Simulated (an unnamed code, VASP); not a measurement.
**One calculation of Cs2AgBiBr6, two programs**

The input INCAR:

```
SYSTEM = Cs2AgBiBr6
ALGO = Normal
EDIFF = 1E-6
ENCUT = 520
ISIF = 2
ISMEAR = -1
LASPH = .True.
LCHARG = .False.
LDAU = .True.
LDAUJ = 0 0 0 0
LDAUL = -1 -1 2 -1
LDAUPRINT = 1
LDAUTYPE = 2
LDAUU = 0 0 4 0
LMAXMIX = 4
LREAL = .False.
LWAVE = .False.
NBANDS = 54
NELM = 150
PREC = Accurate
SIGMA = 0.05
```

File KPOINTS:

```
k-points
0
Gamma
  4 4 4
  0 0 0
```

POSCAR

```
Cs2AgBiBr6
1.0
    0.0000000000      5.6161000000      5.6161000000
    5.6161000000      0.0000000000      5.6161000000
    5.6161000000      5.6161000000      0.0000000000
Bi Cs Ag Br
1 2 1 6
Direct
    0.0000000000      0.0000000000      0.0000000000
    0.7500000000      0.7500000000      0.7500000000
    0.2500000000      0.2500000000      0.2500000000
    0.5000000000      0.5000000000      0.5000000000
    0.7494500000      0.7494500000      0.2505500000
    0.2505500000      0.2505500000      0.7494500000
    0.7494500000      0.2505500000      0.2505500000
    0.7494500000      0.2505500000      0.7494500000
    0.2505500000      0.7494500000      0.7494500000
    0.2505500000      0.7494500000      0.2505500000
```

Contents of input.yaml:

```yaml
crystal:
  lattice:
    - [0.0, 5.6161, 5.6161]
    - [5.6161, 0.0, 5.6161]
    - [5.6161, 5.6161, 0.0]
  atoms:
    - { symbol: Bi, position: [0.0, 0.0, 0.0] }
    - { symbol: Cs, position: [0.75, 0.75, 0.75] }
    - { symbol: Cs, position: [0.25, 0.25, 0.25] }
    - { symbol: Ag, position: [0.5, 0.5, 0.5] }
    - { symbol: Br, position: [0.74945, 0.74945, 0.25055] }
    - { symbol: Br, position: [0.25055, 0.25055, 0.74945] }
    - { symbol: Br, position: [0.74945, 0.25055, 0.25055] }
    - { symbol: Br, position: [0.74945, 0.25055, 0.74945] }
    - { symbol: Br, position: [0.25055, 0.74945, 0.74945] }
    - { symbol: Br, position: [0.25055, 0.74945, 0.25055] }
hamiltonian:
  xc: lda
  pseudopotentials: { kind: paw }
  hubbard: { sites: [{ species: Ag, l: d, u_eff: 4.0 }] }
kpoints:
  mp_grid: { grid: [4, 4, 4] }
  band_path:
    path:
      - [[0.0, 0.0, 0.0], [0.5, 0.0, 0.5], [0.5, 0.25, 0.75], [0.375, 0.375, 0.75], [0.0, 0.0, 0.0], [0.5, 0.5, 0.5], [0.625, 0.25, 0.625], [0.5, 0.25, 0.75], [0.5, 0.5, 0.5], [0.375, 0.375, 0.75]]
      - [[0.625, 0.25, 0.625], [0.5, 0.0, 0.5]]
    npoints: 10
scf:
  occupations: { method: fermi_dirac, width: 0.05 }
  n_extra_bands: 25
output:
  forces: true
  stress: true
  eigenvalues: true
  fatbands: true
```

Alike in both runs: functional LDA; k mesh 4 × 4 × 4; occupations fermi-dirac, width 0.05 eV; no spin polarisation; Hubbard terms Ag d U = 4.0 eV.

```csv
,VASP,unnamed code
version,VASP 6.6.1,unnamed code
potentials or method,"VASP PAW LDA potentials, release 64 (Bi_d, Cs_sv, Ag, Br)",unnamed-code PAW
plane-wave cutoff (eV),520,420
valence electrons in the cell,86,94
task,single point,band structure
```

VASP gave:

```
gap on the k mesh at the Fermi level (eV) : 1.43
least direct gap on the mesh (eV)         : 2.55
pressure (GPa)                            : -1.4
rms of the force components (eV/Å)        : 0.139
```

Task: What did the unnamed code give for the same quantities?

Result: gap on the k mesh at the Fermi level (eV): 1.39; least direct gap on the mesh (eV): 2.51; pressure (GPa): -1.3; rms of the force components (eV/Å): 0.101.

LDA's correlation is that of Perdew and Zunger in VASP and of Perdew and Wang (1992) in the unnamed code. The programs project onto different local orbitals, so the same U acts differently, and such runs can settle in different states. Atom by atom the forces differ by 0.038 eV/Å (rms over components). VASP's potentials hold 86 valence electrons a cell and the unnamed code's 94, so a difference there can come from the potentials and not from the codes.

Neither program's run includes spin-orbit coupling.

Run times:

- unnamed code: 45 s of wall time on 4 threads of an Arm Neoverse V2, started by `dft run input.yaml --threads 4 --pin off --max-ram 11264MiB --backend cpu --events-out ev --progress --plain --runs-dir out`.

Each time is that of a single run on a shared host, so it is rough. A run may also have computed things that aren't shown. The unnamed code was a development build.
